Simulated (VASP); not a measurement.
Write the native input for VASP 6.6.1 that does the following.

* Task: single point
* Functional: PBE
* Dispersion: D3(BJ)
* Potentials or basis: VASP PAW PBE potentials, release 64 (F, H, C)
* Cutoff: 520 eV
* k mesh: 1 × 1 × 1
* Occupations: fermi-dirac, width 0.05 eV
* Spin: no spin polarisation
* Dipole correction: no
* Further INCAR settings: ALGO = Normal; EDIFF = 1e-06; NBANDS = 52

The structure of H5CF lies in POSCAR:

```
H5CF
1.0
    7.9602190000      0.0000000000      0.0000000000
    0.0000000000      7.9602190000      0.0000000000
    0.0000000000      0.0000000000      7.9602190000
F H C
4 20 4
Direct
    1.0137786410      0.0186929530      0.0830127915
    0.5076242249      0.4917452648      0.6847801549
    0.9880507056      0.7915360118      0.7289372315
    0.1721811925      0.8324645340      0.2905573327
    1.0081506552      0.0235169409      0.1936881385
    0.5284276727      0.5364048401      0.7959831256
    0.9352380883      0.8588582802      0.8204422517
    0.1893038370      0.8498133029      0.3990342477
    0.0238184402      0.3284206125      1.0225221191
    0.2155845210      0.2637615875      0.9302759133
    0.1369811559      0.4648615823      0.8470244349
    0.0554256108      0.2923537656      0.7762474877
    0.6521302994      0.2068284805      0.2918010170
    0.7130833963      0.3838462233      0.4406913930
    0.6504594911      0.1616538439      0.4885669603
    0.4847479699      0.3515732419      0.3938836356
    0.5561027906     -0.0694830130      0.7248041794
    0.6118927130      0.1582745399      0.8028296709
    0.7505195523     -0.0197607629      0.8367985856
    0.5582886601     -0.0175748934      0.9166581975
    0.5624468372      0.4842705961     -0.0016582458
    0.7225806225      0.6182870094     -0.0377376552
    0.6406230783      0.5976594363      0.1746183114
    0.5242946205      0.6975184979     -0.0015954335
    0.1025851173      0.3353425327      0.8990330542
    0.6265154263      0.2953059457      0.4087324733
    0.6271937996      0.0189065150      0.8187337559
    0.6033502345      0.5941293826      0.0316951079
```

These files were run (other wordings do the same):

INCAR

```
SYSTEM = H5CF
  PREC = Accurate
  ENCUT = 520
  EDIFF = 1E-6
  ISMEAR = -1
  SIGMA = 0.05
  LREAL = .FALSE.
  LASPH = .TRUE.
  NELM = 120
  ALGO = Normal
  ISIF = 2
  LWAVE = .FALSE.
  LCHARG = .TRUE.
  GGA = PE
  IVDW = 12
  LELF = .TRUE.
  LVHAR = .TRUE.
  NBANDS = 52
  GGA_COMPAT = .FALSE.
```

KPOINTS

```
Automatic mesh
0
G
  1 1 1
  0 0 0
```

Potentials or basis: VASP PAW PBE potentials, release 64 (F, H, C).

Run with:

```sh
$ cat potpaw_PBE.64/F/POTCAR potpaw_PBE.64/H/POTCAR potpaw_PBE.64/C/POTCAR > POTCAR
$ mpirun -np 1 vasp_gam > vasp.out
```

It gave:

The pressure is 0.0 GPa. The largest force is 7.233 eV/Å and the dispersion energy per atom is -0.018 eV.

Caveat: the k points lie up to 0.79 Å⁻¹ apart; the atoms stand as in a frame of molecular dynamics.

Run time: 110 s on 1 thread of Intel Xeon 8481C, with other jobs on the host, peak memory 0.46 GiB.
